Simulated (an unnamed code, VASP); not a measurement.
## AlGa3N4 in VASP and in the unnamed code

Contents of POSCAR:

```
AlGa3N4
1.0
    4.4653444470      0.0000000000      0.0000000000
    0.0000000000      4.4653444470      0.0000000000
    0.0000000000      0.0000000000      4.4653444470
Al Ga N
1 3 4
Direct
    0.0000000000      0.0000000000      0.0000000000
    0.4956634296      0.5000000000      0.0000000000
    0.5043365704      0.0000000000      0.4956634296
    0.0000000000      0.5000000000      0.5043365704
    0.7370658681      0.7919214290      0.2629341319
    0.7736362421      0.2446489449      0.7370658681
    0.2263637579      0.7187806812      0.7736362421
    0.2629341319      0.2446489449      0.2263637579
```

Contents of INCAR.step1:

```
PREC = Accurate ; ENCUT = 520
ISMEAR = 0 ; SIGMA = 0.05
LREAL = False ; LASPH = True
NELM = 80 ; NBANDS = 41
GGA = PE ; ALGO = Normal
EDIFF = 1E-4 ; LWAVE = True
LCHARG = False
```

The input INCAR.step2:

```
PREC = Accurate ; ENCUT = 520
EDIFF = 1E-7 ; ISMEAR = 0
SIGMA = 0.05 ; LREAL = False
LASPH = True ; NELM = 80
ALGO = Normal ; ISIF = 2
LWAVE = False ; LCHARG = False
METAGGA = R2SCAN ; LMIXTAU = True
NBANDS = 41 ; ISTART = 1
```

File KPOINTS:

```
Automatic mesh
0
Gamma
  6 6 6
```

Input for the unnamed code:

```yaml
crystal:
  lattice:
    - [4.465344447, 0.0, 0.0]
    - [0.0, 4.465344447, 0.0]
    - [0.0, 0.0, 4.465344447]
  atoms:
    - { symbol: Al, position: [0.0, 0.0, 0.0] }
    - { symbol: Ga, position: [0.4956634296, 0.5, 0.0] }
    - { symbol: Ga, position: [0.5043365704, 0.0, 0.4956634296] }
    - { symbol: Ga, position: [0.0, 0.5, 0.5043365704] }
    - { symbol: "N", position: [0.7370658681, 0.791921429, 0.2629341319] }
    - { symbol: "N", position: [0.7736362421, 0.2446489449, 0.7370658681] }
    - { symbol: "N", position: [0.2263637579, 0.7187806812, 0.7736362421] }
    - { symbol: "N", position: [0.2629341319, 0.2446489449, 0.2263637579] }
basis:
  ecutwfc: 500
kpoints:
  mp_grid: { grid: [6, 6, 6] }
hamiltonian:
  xc: r2scan
scf:
  occupations: { method: gaussian, width: 0.05 }
output:
  forces: true
  stress: true
  eigenvalues: true
```

Change from the starting cell: mode 16 (607.5 1/cm) frozen in, largest displacement -0.200 Å.

Alike in both runs: task single point; functional r2SCAN; k mesh 6 × 6 × 6; occupations gaussian, width 0.05 eV; no spin polarisation.

```csv
,VASP,unnamed code
version,VASP 6.6.1,unnamed code
potentials or method,"VASP PAW PBE potentials, release 64 (Al, Ga_d, N)","scalar-relativistic, plane waves, PAW"
plane-wave cutoff (eV),520,500
valence electrons in the cell,62,62
```

VASP gave:

* gap on the k mesh at the Fermi level (eV): 2.66
* least direct gap on the mesh (eV): 2.66
* pressure (GPa): 5.3
* traceless stress, the component that is largest in VASP (GPa): -1.84
* rms of the force components (eV/Å): 1.746

Task: Which values does the unnamed code return?

Result: gap on the k mesh at the Fermi level (eV): 2.66; least direct gap on the mesh (eV): 2.66; pressure (GPa): 4.7; traceless stress, the component that is largest in VASP (GPa): -1.87; rms of the force components (eV/Å): 1.713.

VASP's potentials were made for PBE, not for r2SCAN. Atom by atom the forces differ by 0.047 eV/Å (rms over components). The functional is the same, so the differences come from potentials, cutoffs and numerics.

How long it took:

- unnamed code: 22 s of wall time on 2 threads of an Intel Xeon Platinum 8375C (Ice Lake), started by `dft run input.yaml --threads 2 --pin off --max-ram 5120MiB --backend cpu --events-out ev --progress --plain --runs-dir out`.

Each run was timed once on a host shared with other jobs, which can slow it. A time includes anything else that the run computed. The unnamed code was a development build. These times show the scale of the cost.
